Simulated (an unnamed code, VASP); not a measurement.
## HfN: VASP beside the unnamed code

The input INCAR:

```
SYSTEM = HfN
ALGO     = Normal         ! electronic algorithm
EDIFF    = 1E-6           ! SCF threshold, eV
ENCUT    = 600            ! plane-wave cutoff, eV
GGA      = PS             ! functional
GGA_COMPAT= .False.      
ISIF     = 2              ! what is computed and relaxed
ISMEAR   = 0              ! smearing method
LASPH    = .True.         ! aspherical terms in the spheres
LCHARG   = .True.         ! write CHGCAR
LELF     = .True.         ! ELF
LREAL    = .False.        ! projectors in reciprocal space
LVHAR    = .True.       
LWAVE    = .False.        ! write WAVECAR
NBANDS   = 14             ! bands
NELM     = 120            ! most SCF steps
PREC     = Accurate       ! precision mode
SIGMA    = 0.15           ! smearing width, eV
```

KPOINTS

```
k-points
0
Gamma
  22 22 22
  0 0 0
```

Contents of POSCAR:

```
HfN
1.0
    0.0000000000      2.2507757579      2.2507757579
    2.2507757579      0.0000000000      2.2507757579
    2.2507757579      2.2507757579      0.0000000000
Hf N
1 1
Direct
    0.0000000000      0.0000000000      0.0000000000
    0.3667126217      0.3667126217      0.6332873783
```

Input for the unnamed code:

```yaml
crystal:
  lattice:
    - [0.0, 2.2507757579, 2.2507757579]
    - [2.2507757579, 0.0, 2.2507757579]
    - [2.2507757579, 2.2507757579, 0.0]
  atoms:
    - { symbol: Hf, position: [0.0, 0.0, 0.0] }
    - { symbol: "N", position: [0.3667126217, 0.3667126217, 0.6332873783] }
basis:
  ecutwfc: 420
kpoints:
  mp_grid: { grid: [22, 22, 22] }
hamiltonian:
  xc: pbesol
scf:
  occupations: { method: gaussian, width: 0.15 }
output:
  forces: true
  stress: true
  eigenvalues: true
```

Alike in both runs: task single point; functional PBEsol; k mesh 22 × 22 × 22; occupations gaussian, width 0.15 eV; no spin polarisation.

```csv
,VASP,unnamed code
version,VASP 6.6.1,unnamed code
potentials or method,"VASP PAW PBE potentials, release 64 (Hf_pv, N)","scalar-relativistic, plane waves, PAW"
plane-wave cutoff (eV),600,420
valence electrons in the cell,15,31
```

```tsv
	VASP	unnamed code	unnamed code less VASP
gap on the k mesh at the Fermi level (eV)	none	none	-
rms of the force components (eV/Å)	9.015	8.697	-0.3180
```

VASP's potentials were made for PBE, not for PBEsol. Atom by atom the forces differ by 0.318 eV/Å (rms over components). A gap of «none» marks a metal or a gap that the smearing closes. VASP's potentials hold 15 valence electrons a cell and the unnamed code's 31, so a difference there can come from the potentials and not from the codes.

Neither program's run includes spin-orbit coupling.

How long it took:

|  | VASP | unnamed code |
| --- | --- | --- |
| wall time | not given | 46 s |
| run on | 1 core | 2 threads |
| processor | Intel Xeon Platinum 8488C (Sapphire Rapids) | AMD EPYC (Zen 3) |
| launch command | `mpirun -np 1 vasp_std > vasp.out` | `dft run input.yaml --threads 2 --pin off --max-ram 5120MiB --backend cpu --events-out ev --progress --plain --runs-dir out` |

Each time is that of a single run on a shared host, so it is rough. A time includes anything else that the run computed. The unnamed code was a development build.
